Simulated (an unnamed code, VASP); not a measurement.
## Cu16H2O: VASP beside the unnamed code

INCAR

```
PREC     = Accurate       # precision mode
ENCUT    = 520            # plane-wave cutoff, eV
EDIFF    = 1E-6           # SCF threshold, eV
ISMEAR   = 1              # smearing method
SIGMA    = 0.1            # smearing width, eV
LREAL    = F              # projectors in reciprocal space
LASPH    = T              # aspherical terms in the spheres
NELM     = 120            # most SCF steps
ALGO     = Normal         # electronic algorithm
ISIF     = 2              # what is computed and relaxed
LWAVE    = F              # write WAVECAR
LCHARG   = F              # write CHGCAR
GGA      = PE             # functional
IVDW     = 12             # dispersion correction
NBANDS   = 107            # bands
GGA_COMPAT= F            
NELMDL   = -8
```

The input KPOINTS:

```
regular mesh
0
Gamma
  2 2 1
```

File POSCAR:

```
Cu16H2O
1.0
    5.1053109602      0.0000000000      0.0000000000
    2.5526554801      4.4213289857      0.0000000000
    0.0000000000      0.0000000000     22.7527034153
Cu O H
16 1 2
Direct
    0.0000000000      0.0000000000      0.1098770500
    0.5000000000      0.0000000000      0.1098770500
    0.0000000000      0.5000000000      0.1098770500
    0.5000000000      0.5000000000      0.1098770500
    0.1666666700      0.1666666700      0.2014808700
    0.6666666700      0.1666666700      0.2014808700
    0.1666666700      0.6666666700      0.2014808700
    0.6666666700      0.6666666700      0.2014808700
    0.8349324900      0.3308192800      0.2905454300
    0.3334695500      0.3332981800      0.2898065600
    0.8347836200      0.8347836300      0.2905444600
    0.3311640700      0.8345304500      0.2905673500
   -0.0010482900      0.0000123200      0.3830818400
    0.5005815500      0.0004988800      0.3787642800
    0.0007336100      0.5004213400      0.3787250800
    0.5006842400      0.4989977100      0.3787172100
    0.0513623400     -0.0002640200      0.4874012700
    0.2548027200      0.8230033800      0.4869254500
    0.0880391200      0.1701875100      0.4866637300
```

Input for the unnamed code:

```yaml
crystal:
  lattice:
    - [5.1053109602, 0.0, 0.0]
    - [2.5526554801, 4.4213289857, 0.0]
    - [0.0, 0.0, 22.7527034153]
  atoms:
    - { symbol: Cu, position: [0.0, 0.0, 0.10987705] }
    - { symbol: Cu, position: [0.5, 0.0, 0.10987705] }
    - { symbol: Cu, position: [0.0, 0.5, 0.10987705] }
    - { symbol: Cu, position: [0.5, 0.5, 0.10987705] }
    - { symbol: Cu, position: [0.16666667, 0.16666667, 0.20148087] }
    - { symbol: Cu, position: [0.66666667, 0.16666667, 0.20148087] }
    - { symbol: Cu, position: [0.16666667, 0.66666667, 0.20148087] }
    - { symbol: Cu, position: [0.66666667, 0.66666667, 0.20148087] }
    - { symbol: Cu, position: [0.83493249, 0.33081928, 0.29054543] }
    - { symbol: Cu, position: [0.33346955, 0.33329818, 0.28980656] }
    - { symbol: Cu, position: [0.83478362, 0.83478363, 0.29054446] }
    - { symbol: Cu, position: [0.33116407, 0.83453045, 0.29056735] }
    - { symbol: Cu, position: [-0.00104829, 1.232e-05, 0.38308184] }
    - { symbol: Cu, position: [0.50058155, 0.00049888, 0.37876428] }
    - { symbol: Cu, position: [0.00073361, 0.50042134, 0.37872508] }
    - { symbol: Cu, position: [0.50068424, 0.49899771, 0.37871721] }
    - { symbol: O, position: [0.05136234, -0.00026402, 0.48740127] }
    - { symbol: H, position: [0.25480272, 0.82300338, 0.48692545] }
    - { symbol: H, position: [0.08803912, 0.17018751, 0.48666373] }
hamiltonian:
  xc: pbe
  dispersion: d3bj
kpoints:
  mp_grid: { grid: [2, 2, 1] }
scf:
  occupations: { method: methfessel_paxton, width: 0.1 }
  max_iter: 140
  lower_state_search: "off"
output:
  forces: true
```

Alike in both runs: task single point; functional PBE; dispersion D3(BJ); k mesh 2 × 2 × 1; occupations methfessel-paxton of order 1, width 0.1 eV; no spin polarisation.

|  | VASP | unnamed code |
| --- | --- | --- |
| version | VASP 6.6.1 | unnamed code |
| potentials or method | VASP PAW PBE potentials, release 64 (Cu, O, H) | scalar-relativistic, plane waves, PAW |
| plane-wave cutoff (eV) | 520 | 420 |
| valence electrons in the cell | 184 | 312 |

VASP gave:

| Item | Value |
| --- | --- |
| rms of the force components (eV/Å) | 0.071 |

**Question.** Estimate the unnamed code's values.

**Answer.** rms of the force components (eV/Å): 0.065.

Atom by atom the forces differ by 0.026 eV/Å (rms over components). VASP's potentials hold 184 valence electrons a cell and the unnamed code's 312, so a difference there can come from the potentials and not from the codes. The unnamed code's warnings: smearing energy in gap.

The k mesh is coarse, so the values compare programs but aren't converged.

Time and hardware:

|  | VASP | unnamed code |
| --- | --- | --- |
| wall time | not given | 2.6 s |
| run on | 1 core | 2 threads |
| processor | virtual AMD Turin | AMD EPYC 7R13 (Zen 3) |
| GPUs | none | 1 NVIDIA H100 GPU |
| launch command | `mpirun -np 1 vasp_std > vasp.out` | not recorded |

Each run was timed once on a host shared with other jobs, which can slow it. A time includes anything else that the run computed. The unnamed code was a development build. These times show the scale of the cost.
